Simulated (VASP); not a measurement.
Co, 3 atoms in the cell. The cell holds a slab with vacuum, 3 atoms: a = 2.500 Å, b = 2.500 Å, c = 17.082 Å, α = 90.00°, β = 90.00°, γ = 120.00°. 

* Program: VASP 6.6.1
* Task: single point
* Functional: PBE
* Potentials or basis: VASP PAW PBE potentials, release 64 (Co)
* Cutoff: 520 eV
* k mesh: 5 × 5 × 1
* Occupations: fermi-dirac, width 0.03 eV
* Spin: collinear spin, ferromagnetic start
* Starting moments: [1.8, 1.8, 1.8] μB
* Dipole correction: no
* Further INCAR settings: ALGO = Normal; EDIFF = 1e-06; NBANDS = 24; NELMDL = -8

Potentials or basis: VASP PAW PBE potentials, release 64 (Co).

Command:

```sh
$ cat potpaw_PBE.64/Co/POTCAR > POTCAR
$ mpirun -np 1 vasp_std > vasp.out
```

Hardware: 1 thread of Intel(R) Xeon(R) Processor (Emerald Rapids) (shared host).

Problem. Estimate the wall time of this run.

Solution. Run time: 3.1 min on 1 thread of Intel(R) Xeon(R) Processor (Emerald Rapids), with other jobs on the host, peak memory 0.26 GiB. Counts: scf iterations 35, k points 13.
